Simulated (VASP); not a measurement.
Input of a VASP 6.6.1 run:

File INCAR:

```
ALGO     = Normal         # electronic algorithm
EDIFF    = 1E-6           # SCF threshold, eV
ENCUT    = 500            # plane-wave cutoff, eV
GGA_COMPAT= F            
ISIF     = 2              # what is computed and relaxed
ISMEAR   = -1             # smearing method
LASPH    = T              # aspherical terms in the spheres
LCHARG   = T              # write CHGCAR
LELF     = T              # ELF
LREAL    = F              # projectors in reciprocal space
LVHAR    = T            
LWAVE    = F              # write WAVECAR
NBANDS   = 10             # bands
NELM     = 120            # most SCF steps
PREC     = Accurate       # precision mode
SIGMA    = 0.05           # smearing width, eV
```

The input KPOINTS:

```
k-points
0
Gamma
  6 6 6
```

File POSCAR:

```
Cs
1.0
   -2.7500754600      2.7500754600      4.0972389800
    2.7500754600     -2.7500754600      4.0972389800
    2.7500754600      2.7500754600     -4.0972389800
Cs
1
Direct
    0.0000000000      0.0000000000      0.0000000000
```

Potentials or basis: VASP PAW LDA potentials, release 64 (Cs_sv).

The run is started by

```console
$ cat potpaw_LDA.64/Cs_sv/POTCAR > POTCAR
$ mpirun -np 1 vasp_std > vasp.out
```

Question: Predict the pressure.

Answer: -0.4 GPa.

Question: What does it give for the band gap on the k mesh?

Answer: Zero (an odd number of electrons rules out a gap without spin polarisation).

Caveat: spin-orbit coupling is left out, which moves the levels of the heavy elements.

The LDA single point behind this took 21 s of wall time on one MPI rank of Intel Xeon 8481C. The host was shared with other jobs.
